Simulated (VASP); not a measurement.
# Os (Im-3m) in VASP: a series of runs

The runs below take Os through single point, with r2SCAN.

Everything below comes from runs of VASP 6.6.1. Logs are shortened: lines on timing, memory, paths and dates and some standing lists are left out, and cuts for length are marked.

## (1) The cell of the first run

The structure is cubic, space group Im-3m (No. 229). The conventional cell has a = 2.987 Å, b = 2.987 Å, c = 2.987 Å, α = 90.00°, β = 90.00°, γ = 90.00°. Os (site symmetry m-3m) has 14 Os at 2.59 to 2.99 Å within 3.4 Å.

This isn't the form of Os at room conditions, which is hcp.

## (2) Single point, r2SCAN (13.33 Å³/atom)

File POSCAR:

```
Os
1.0
   -1.4935975111      1.4935975111      1.4935975111
    1.4935975111     -1.4935975111      1.4935975111
    1.4935975111      1.4935975111     -1.4935975111
Os
1
Direct
    0.0000000000      0.0000000000      0.0000000000
```

File INCAR.step1:

```
PREC = Accurate
ENCUT = 520
ISMEAR = -1
SIGMA = 0.1
LREAL = F
LASPH = T
NELM = 100
NBANDS = 10
GGA = PE
ALGO = Normal
EDIFF = 1E-4
LWAVE = T
LCHARG = F
```

File INCAR.step2:

```
PREC = Accurate
ENCUT = 520
EDIFF = 1E-6
ISMEAR = -1
SIGMA = 0.1
LREAL = F
LASPH = T
NELM = 100
ALGO = Normal
ISIF = 2
LWAVE = F
LCHARG = F
METAGGA = R2SCAN
LMIXTAU = T
NBANDS = 10
ISTART = 1
```

File KPOINTS:

```
Automatic mesh
0
Gamma
  16 16 16
```

Potentials or basis: VASP PAW PBE potentials, release 64 (Os).

The run is started by

```bash
$ cat potpaw_PBE.64/Os/POTCAR > POTCAR
$ cp INCAR.step1 INCAR
$ mpirun -np 1 vasp_std > vasp.out
$ cp INCAR.step2 INCAR
$ mpirun -np 1 vasp_std > vasp.out
```

OUTCAR:

```text
PREC = Accurate
   ENCUT = 520
   EDIFF = 1E-6
   ISMEAR = -1
   LREAL = F
   LASPH = T
   NELM = 100
   ISIF = 2
   METAGGA = R2SCAN
   ISTART = 1

 ion  position               nearest neighbor table
   1  0.000  0.000  0.000-

  LATTYP: Found a body centered cubic cell.
 ALAT       =     2.9871950222

  Lattice vectors:

 A1 = (  -1.4935975111,   1.4935975111,   1.4935975111)
 A2 = (   1.4935975111,  -1.4935975111,   1.4935975111)
 A3 = (   1.4935975111,   1.4935975111,  -1.4935975111)

Analysis of symmetry for initial positions (statically):
=====================================================================
 Subroutine PRICEL returns:
 Original cell was already a primitive cell.

 Routine SETGRP: Setting up the symmetry group for a
 body centered cubic supercell.

 Subroutine GETGRP returns: Found 48 space group operations
 (whereof 48 operations were pure point group operations)
 out of a pool of 48 trial point group operations.

The static configuration has the point symmetry O_h .

Analysis of symmetry for dynamics (positions and initial velocities):
=====================================================================
 Subroutine PRICEL returns:
 Original cell was already a primitive cell.

 Routine SETGRP: Setting up the symmetry group for a
 body centered cubic supercell.

 Subroutine GETGRP returns: Found 48 space group operations
 (whereof 48 operations were pure point group operations)
 out of a pool of 48 trial point group operations.

The dynamic configuration has the point symmetry O_h .

 Subroutine INISYM returns: Found 48 space group operations
 (whereof 48 operations are pure point group operations),
 and found     1 'primitive' translations

----------------------------------------------------------------------------------------

                                     Primitive cell

  volume of cell :      13.3279

  direct lattice vectors                    reciprocal lattice vectors
    -1.493597511  1.493597511  1.493597511     0.000000000  0.334762208  0.334762208
     1.493597511 -1.493597511  1.493597511     0.334762208  0.000000000  0.334762208
     1.493597511  1.493597511 -1.493597511     0.334762208  0.334762208  0.000000000

  length of vectors
[... 75 lines left out ...]
   LNONCOLLINEAR =      F non collinear calculations
   LSORBIT =      F    spin-orbit coupling
   LASPH  =      T    aspherical Exc in radial PAW
   ENCUT  =  520.0 eV  38.22 Ry    6.18 a.u.   4.81  4.81  4.81*2*pi/ulx,y,z
   NELM   =    100;   NELMIN=  2; NELMDL=  0     # of ELM steps
   EDIFF  = 0.1E-05   stopping-criterion for ELM
   LREAL  =      F    real-space projection
   EDIFFG = 0.1E-04   stopping-criterion for IOM
   NSW    =      0    number of steps for IOM
   IBRION =     -1    ionic relax: 0-MD 1-quasi-New 2-CG
   NFREE  =      0    steps in history (QN), initial steepest desc. (CG)
   ISIF   =      2    stress and relaxation
   ISYM   =      2    0-nonsym 1-usesym 2-fastsym
   POTIM  = 0.5000    time-step for ionic-motion
   TEBEG  =    0.0;   TEEND  =   0.0 temperature during run
   PSTRESS=    0.0 pullay stress
   NELECT =       8.0000    total number of electrons
   NUPDOWN=      -1.0000    fix difference up-down
   EMIN   =  10.00;   EMAX   =-10.00  energy-range for DOS
   EFERMI =   0.00;   METHOD = LEGACY
   ISMEAR =    -1;   SIGMA  =   0.10  broadening in eV -4-tet -1-fermi 0-gaus
   EFERMI_NEDOS =   21; number of points for ismear=-14 and -15
   IALGO  =     38    algorithm
   IMIX   =      4    mixing-type and parameters
     AMIX     =   0.40;   BMIX     =  1.00
     AMIX_MAG =   1.60;   BMIX_MAG =  1.00
  volume/ion in A,a.u.               =      13.33        89.94
  Fermi-wavevector in a.u.,A,eV,Ry     =   1.380971  2.609657 25.947414  1.907081
  Thomas-Fermi vector in A             =   2.505799
   LORBIT       =      0    0 simple, 1 ext, 2 COOP (PROOUT), +10 PAW based schemes
   METAGGA = R2SCAN    functional components
   LHFCALC =     F    Hartree Fock is set to
   AEXX    =    0.0000 exact exchange contribution
   IVDW    =     0    specifies the selected vdW correction
   LEPSILON=     F    determine dielectric tensor
   LRPA    =     F    only Hartree local field effects (RPA)
 non-spin polarized calculation
  energy-cutoff  :      520.00
  volume of cell :       13.33
 maximum number of plane-waves:       372
   NGX =  9   NGY =  9   NGZ =  9

 number of electron       7.9999999 magnetization

 Free energy of the ion-electron system (eV)
  ---------------------------------------------------
  ext. energy  EPLUGINS =         0.00000000
  ---------------------------------------------------
  free energy    TOTEN  =       -51.95041896 eV

  energy without entropy =      -51.90893684  energy(sigma->0) =      -51.92967790

 E-fermi :  10.3852     XC(G=0): -15.6981

 val. band max:       10.3814619529   @ k =   0.1875   0.0625   0.0625
 cond. band min:      10.3925248374   @ k =   0.1875   0.0000   0.0000
 fundamental gap:      0.0110628845
 Fermi energy:        10.3852324459

 k-point     1 :       0.0000    0.0000    0.0000
  band No.  band energies     occupation
      1      -1.8707      2.00000
      2       6.3942      2.00000
      3       6.3942      2.00000
      4       6.3942      2.00000
      5      10.2947      1.42409
      6      10.2947      1.42409
      7      27.4368      0.00000
      8      27.4368      0.00000
      9      27.4368      0.00000
     10      41.0781      0.00000
[... 287 lines left out ...]
 k-point    24 :       0.2500    0.1875   -0.0000
  band No.  band energies     occupation
      1       2.6040      2.00000
      2       4.6114      2.00000
      3       5.7379      2.00000
      4       9.5576      1.99949
      5      11.1387      0.00107
      6      13.8180      0.00000
      7      23.6802      0.00000
      8      26.7812      0.00000
      9      29.4945      0.00000
     10      33.4755      0.00000

 [... further k-points ...]
[... 5 lines left out ...]
  --------------------------------------------------------------------------------------
  -------------------------------------------------------------------------------------
  Total        3.4343002      3.4343002      3.4343002      0.0000000      0.0000000      0.0000000
  in kB      412.8460173    412.8460173    412.8460173      0.0000000      0.0000000      0.0000000
  external PRESSURE =     412.8460173 kB  Pullay stress =       0.0000000 kB

 VOLUME and BASIS-vectors are now :
 -----------------------------------------------------------------------------
  energy-cutoff  :      520.00
  volume of cell :       13.33
      direct lattice vectors                 reciprocal lattice vectors
    -1.493597511  1.493597511  1.493597511     0.000000000  0.334762208  0.334762208
     1.493597511 -1.493597511  1.493597511     0.334762208  0.000000000  0.334762208
     1.493597511  1.493597511 -1.493597511     0.334762208  0.334762208  0.000000000

 POSITION                                       TOTAL-FORCE (eV/Angst)
 -----------------------------------------------------------------------------------
      0.00000      0.00000      0.00000        -0.000000      0.000000      0.000000
 -----------------------------------------------------------------------------------
    total drift:                                0.000000      0.000000      0.000000

  FREE ENERGIE OF THE ION-ELECTRON SYSTEM (eV)
  ---------------------------------------------------
  free  energy   TOTEN  =       -51.9504189609 eV

  energy  without entropy=      -51.9089368449  energy(sigma->0) =      -51.92967790
```

OUTCAR.step1:

```text
PREC = Accurate
   ENCUT = 520
   ISMEAR = -1
   LREAL = F
   LASPH = T
   NELM = 100
[... 525 lines left out ...]

 POSITION                                       TOTAL-FORCE (eV/Angst)
 -----------------------------------------------------------------------------------
      0.00000      0.00000      0.00000         0.000000     -0.000000     -0.000000
 -----------------------------------------------------------------------------------
    total drift:                                0.000000      0.000000      0.000000

  FREE ENERGIE OF THE ION-ELECTRON SYSTEM (eV)
  ---------------------------------------------------
  free  energy   TOTEN  =       -10.1834959158 eV

  energy  without entropy=      -10.1396029271  energy(sigma->0) =      -10.16154942
```

OSZICAR.step1:

```text
N       E                     dE             d eps       ncg     rms          rms(c)
DAV:   1     0.386762797846E+02    0.38676E+02   -0.41847E+03  2956   0.749E+02
DAV:   2    -0.971741359095E+01   -0.48394E+02   -0.45549E+02  2990   0.205E+02
DAV:   3    -0.107473654273E+02   -0.10300E+01   -0.10230E+01  3388   0.278E+01
DAV:   4    -0.107501271914E+02   -0.27618E-02   -0.27613E-02  3192   0.164E+00
DAV:   5    -0.107501369136E+02   -0.97222E-05   -0.97222E-05  3272   0.857E-02    0.202E+01
DAV:   6    -0.103323437932E+02    0.41779E+00   -0.37523E-01  3542   0.474E+00    0.103E+01
DAV:   7    -0.101869338728E+02    0.14541E+00   -0.35136E-01  3662   0.436E+00    0.695E-01
DAV:   8    -0.101835547712E+02    0.33791E-02   -0.53039E-03  3174   0.747E-01    0.659E-02
DAV:   9    -0.101834959158E+02    0.58855E-04   -0.53672E-05  2008   0.849E-02
   1 F= -.10183496E+02 E0= -.10161549E+02  d E =-.438930E-01
```

Wall time 47 s (1 thread of Intel Xeon 8481C, shared host); peak memory 0.14 GiB.

Results:

```
Free energy            : -51.9504 eV
Pressure               : 41.3 GPa
Band gap on the k mesh : zero (bands 4 and 5 overlap by 5.22 eV)
```

Caveat: the cell stands under pressure; the PAW data sets were made with another functional, which shifts forces and pressure a little; spin-orbit coupling is left out, which moves the levels of the heavy elements.

## (3) Single point, r2SCAN (13.91 Å³/atom)

This run uses another cell than the first one, of 13.91 Å³/atom.

File POSCAR:

```
Os
1.0
   -1.5149375016      1.5149375016      1.5149375016
    1.5149375016     -1.5149375016      1.5149375016
    1.5149375016      1.5149375016     -1.5149375016
Os
1
Direct
    0.0000000000      0.0000000000      0.0000000000
```

File INCAR.step1:

```
PREC = Accurate
ENCUT = 520
ISMEAR = -1
SIGMA = 0.1
LREAL = False
LASPH = True
NELM = 100
NBANDS = 10
GGA = PE
ALGO = Normal
EDIFF = 1E-4
LWAVE = True
LCHARG = False
```

File INCAR.step2:

```
PREC = Accurate
ENCUT = 520
EDIFF = 1E-7
ISMEAR = -1
SIGMA = 0.1
LREAL = False
LASPH = True
NELM = 100
ALGO = Normal
ISIF = 2
LWAVE = False
LCHARG = False
METAGGA = R2SCAN
LMIXTAU = True
NBANDS = 10
ISTART = 1
```

KPOINTS is that of step 2.

Potentials or basis: VASP PAW PBE potentials, release 64 (Os).

The run is started by

```bash
$ cat potpaw_PBE.64/Os/POTCAR > POTCAR
$ cp INCAR.step1 INCAR
$ mpirun -np 1 vasp_std > vasp.out
$ cp INCAR.step2 INCAR
$ mpirun -np 1 vasp_std > vasp.out
```

OUTCAR:

```text
PREC = Accurate
   ENCUT = 520
   EDIFF = 1E-7
   ISMEAR = -1
   LREAL = False
   LASPH = True
   NELM = 100
   ISIF = 2
   METAGGA = R2SCAN
   ISTART = 1

 ion  position               nearest neighbor table
   1  0.000  0.000  0.000-

  LATTYP: Found a body centered cubic cell.
 ALAT       =     3.0298750032

  Lattice vectors:

 A1 = (  -1.5149375016,   1.5149375016,   1.5149375016)
 A2 = (   1.5149375016,  -1.5149375016,   1.5149375016)
[... 481 lines left out ...]
      1       2.2730      2.00000
      2       4.2618      2.00000
      3       5.2766      2.00000
      4       8.9376      1.99905
      5      10.3986      0.00191
      6      12.9226      0.00000
      7      22.5305      0.00000
      8      25.6251      0.00000
      9      28.2939      0.00000
     10      32.4235      0.00000

 [... further k-points ...]
[... 5 lines left out ...]
  --------------------------------------------------------------------------------------
  -------------------------------------------------------------------------------------
  Total        1.6488397      1.6488397      1.6488397      0.0000000      0.0000000      0.0000000
  in kB      189.9524350    189.9524350    189.9524350      0.0000000      0.0000000      0.0000000
  external PRESSURE =     189.9524350 kB  Pullay stress =       0.0000000 kB

 VOLUME and BASIS-vectors are now :
 -----------------------------------------------------------------------------
  energy-cutoff  :      520.00
  volume of cell :       13.91
      direct lattice vectors                 reciprocal lattice vectors
    -1.514937502  1.514937502  1.514937502     0.000000000  0.330046619  0.330046619
     1.514937502 -1.514937502  1.514937502     0.330046619  0.000000000  0.330046619
     1.514937502  1.514937502 -1.514937502     0.330046619  0.330046619  0.000000000

 POSITION                                       TOTAL-FORCE (eV/Angst)
 -----------------------------------------------------------------------------------
      0.00000      0.00000      0.00000        -0.000000      0.000000      0.000000
 -----------------------------------------------------------------------------------
    total drift:                                0.000000     -0.000000      0.000000

  FREE ENERGIE OF THE ION-ELECTRON SYSTEM (eV)
  ---------------------------------------------------
  free  energy   TOTEN  =       -52.0581661036 eV

  energy  without entropy=      -52.0143089524  energy(sigma->0) =      -52.03623753
```

OUTCAR.step1:

```text
PREC = Accurate
   ENCUT = 520
   ISMEAR = -1
   LREAL = False
   LASPH = True
   NELM = 100
[... 526 lines left out ...]
 POSITION                                       TOTAL-FORCE (eV/Angst)
 -----------------------------------------------------------------------------------
      0.00000      0.00000      0.00000         0.000000      0.000000     -0.000000
 -----------------------------------------------------------------------------------
    total drift:                                0.000000     -0.000000     -0.000000

  FREE ENERGIE OF THE ION-ELECTRON SYSTEM (eV)
  ---------------------------------------------------
  free  energy   TOTEN  =       -10.3155441677 eV

  energy  without entropy=      -10.2688147802  energy(sigma->0) =      -10.29217947
```

OSZICAR.step1:

```text
N       E                     dE             d eps       ncg     rms          rms(c)
DAV:   1     0.360764480943E+02    0.36076E+02   -0.41125E+03  2948   0.737E+02
DAV:   2    -0.982411172606E+01   -0.45901E+02   -0.43342E+02  2976   0.201E+02
DAV:   3    -0.109032934129E+02   -0.10792E+01   -0.10647E+01  3386   0.281E+01
DAV:   4    -0.109062731597E+02   -0.29797E-02   -0.29788E-02  3196   0.163E+00
DAV:   5    -0.109062836065E+02   -0.10447E-04   -0.10446E-04  3274   0.875E-02    0.182E+01
DAV:   6    -0.104603170788E+02    0.44597E+00   -0.45213E-01  3460   0.522E+00    0.894E+00
DAV:   7    -0.103191460345E+02    0.14117E+00   -0.37504E-01  3644   0.451E+00    0.673E-01
DAV:   8    -0.103157948315E+02    0.33512E-02   -0.28138E-03  3078   0.510E-01    0.275E-01
DAV:   9    -0.103155490966E+02    0.24573E-03   -0.26856E-04  3286   0.167E-01    0.194E-02
DAV:  10    -0.103155441677E+02    0.49289E-05   -0.27767E-06  1554   0.182E-02
   1 F= -.10315544E+02 E0= -.10292179E+02  d E =-.467294E-01
```

Run time: 56 s. Hardware: 1 thread of Intel Xeon 8481C, shared host; peak memory 0.15 GiB.

Results:

```
Free energy            : -52.0582 eV
Pressure               : 19.0 GPa
Band gap on the k mesh : zero (bands 4 and 5 overlap by 4.89 eV)
```

Levels at points of the mesh, in eV from the Fermi level:
```tsv
k point	band 1	band 2	band 3	band 4	band 5	band 6	band 7	band 8	band 9
(0.00, 0.00, 0.00)	-11.84	-3.76	-3.76	-3.76	-0.07	-0.07	17.04	17.04	17.04
(0.50, 0.00, 0.00)	-8.53	-6.05	-0.32	-0.22	0.66	3.50	9.97	13.10	18.42
(0.50, 0.50, 0.50)	-8.13	-8.13	2.59	2.59	2.59	8.45	8.45	8.45	17.10
```

Caveat: the cell stands under pressure; the PAW data sets were made with another functional, which shifts forces and pressure a little; spin-orbit coupling is left out, which moves the levels of the heavy elements.

[end of part 1 of 2]

The gap in the log of VASP goes by the Fermi energy; the results here count the filled bands.